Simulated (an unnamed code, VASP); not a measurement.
# TiO2: VASP beside the unnamed code

```xyz
9
Lattice="5.6292 0.0000 0.0000 -2.8146 4.8750 0.0000 0.0000 0.0000 6.1668" Properties=species:S:1:pos:R:3 pbc="T T T"
Ti    2.6906    0.0000    2.0556
Ti   -1.3453    2.3301    4.1112
Ti    1.4693    2.5449    0.0000
O     1.6638    1.2352    1.2296
O     3.7275    0.8233    3.2852
O     3.0524    2.8165    5.3408
O     0.2378    2.0585    4.9372
O    -1.1507    3.6398    2.8816
O     0.9130    4.0517    0.8260
```

Alike in both runs: task relaxation of cell and atoms; functional PBEsol; k mesh 6 × 6 × 4; occupations gaussian, width 0.02 eV; no spin polarisation.

|  | VASP | unnamed code |
| --- | --- | --- |
| version | VASP 6.6.1 | unnamed code |
| potentials or method | VASP PAW PBE potentials, release 64 (Ti_sv, O) | scalar-relativistic, plane waves, PAW |
| plane-wave cutoff (eV) | 600 | 420 |
| valence electrons in the cell | 72 | 72 |

The unnamed code gave:

```
gap on the k mesh at the Fermi level, each at its own relaxed structure (eV)  : 3.44
relaxed volume (Å³/atom)                                                      : 19.59
relaxed length of the cell vector where the two differ most in proportion (Å) : 6.261
```

Which values does VASP return?

gap on the k mesh at the Fermi level, each at its own relaxed structure (eV): 3.52; relaxed volume (Å³/atom): 18.87; relaxed length of the cell vector where the two differ most in proportion (Å): 6.164.

VASP's potentials were made for PBE, not for PBEsol.

Time and hardware:

|  | VASP | unnamed code |
| --- | --- | --- |
| wall time | not given | 95 s |
| run on | 1 core | 2 threads |
| processor | AMD EPYC 7R13 (Zen 3) | Intel Xeon Platinum 8488C (Sapphire Rapids) |
| launch command | `mpirun -np 1 vasp_std > vasp.out` | `dft run input.yaml --threads 2 --pin off --max-ram 5120MiB --backend cpu --events-out ev --progress --plain --runs-dir out` |

Each run was timed once on a shared host, so it is rough. The unnamed code's time covers its whole relaxation, of 17 steps. The unnamed code was a development build. These times show the scale of the cost.
